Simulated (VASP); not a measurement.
## TbHgB4: single point with PBE

Crystal: TbHgB4.

```
Tb B Hg
1.0
    -1.55798    2.54820    3.98412
     1.55798   -2.54820    3.98412
     1.55798    2.54820   -3.98412
Tb B Hg
1 4 1
Direct
  0.50000 0.50000 0.00000
  0.08648 0.76757 0.31891
  0.44865 0.76757 0.68109
  0.91352 0.23243 0.68109
  0.55135 0.23243 0.31891
  0.00000 0.00000 0.00000
```

```
Program                : VASP 6.6.1
Task                   : single point
Functional             : PBE
Potentials or basis    : VASP PAW PBE potentials, release 64 (Tb_3, B, Hg), 4f in core
Cutoff                 : 500 eV
k mesh                 : 12 × 12 × 12
Occupations            : gaussian, width 0.1 eV
Spin                   : no spin polarisation
Dipole correction      : no
Further INCAR settings : ALGO = Normal; EDIFF = 1e-06; NBANDS = 26
```

- Pressure: 25.3 GPa
- Largest force: 0.023 eV/Å
- Band gap on the k mesh: zero (an odd number of electrons rules out a gap without spin polarisation)

Forces on the atoms (eV/Å):
```
Tb   0.000  0.000  0.000
B    0.000  0.020 -0.011
B    0.000 -0.020 -0.011
B    0.000 -0.020  0.011
B    0.000  0.020  0.011
Hg   0.000  0.000  0.000
```

Stress tensor (GPa, compression positive):
```
25.22  0.00  0.00
 0.00 25.20  0.00
 0.00  0.00 25.47
```

Levels at points of the mesh, in eV from the Fermi level:
| k point | band 14 | band 15 | band 16 | band 17 | band 18 | band 19 | band 20 | band 21 |
| --- | --- | --- | --- | --- | --- | --- | --- | --- |
| (0.00, 0.00, 0.00) | -2.72 | -2.26 | -1.60 | -0.49 | 2.77 | 4.73 | 6.22 | 6.30 |
| (0.50, 0.00, 0.00) | -2.43 | -1.71 | -1.34 | -0.43 | 2.42 | 2.99 | 4.09 | 5.30 |
| (0.00, 0.50, 0.00) | -3.71 | -3.49 | -2.30 | -1.55 | 2.03 | 3.59 | 4.30 | 4.94 |
| (0.50, 0.50, 0.00) | -2.83 | -2.23 | -1.51 | 0.85 | 1.49 | 3.32 | 3.38 | 4.77 |
| (0.50, 0.50, 0.50) | -1.09 | -0.45 | 0.30 | 0.89 | 3.03 | 3.55 | 3.63 | 3.86 |

It took 6.5 min on 1 thread of Intel(R) Xeon(R) Platinum 8488C (Sapphire Rapids), with other jobs on the host, peak memory 0.54 GiB.

Caveat: the cell stands under pressure; spin-orbit coupling is left out, which moves the levels of the heavy elements; the 4f electrons are frozen in the core, so they carry no moment and show no levels; an odd number of electrons without spin polarisation forces a metal; a magnetic or distorted state may lie lower. Spin polarisation is off, so any magnetic state and its effect on volume and gap are missing.
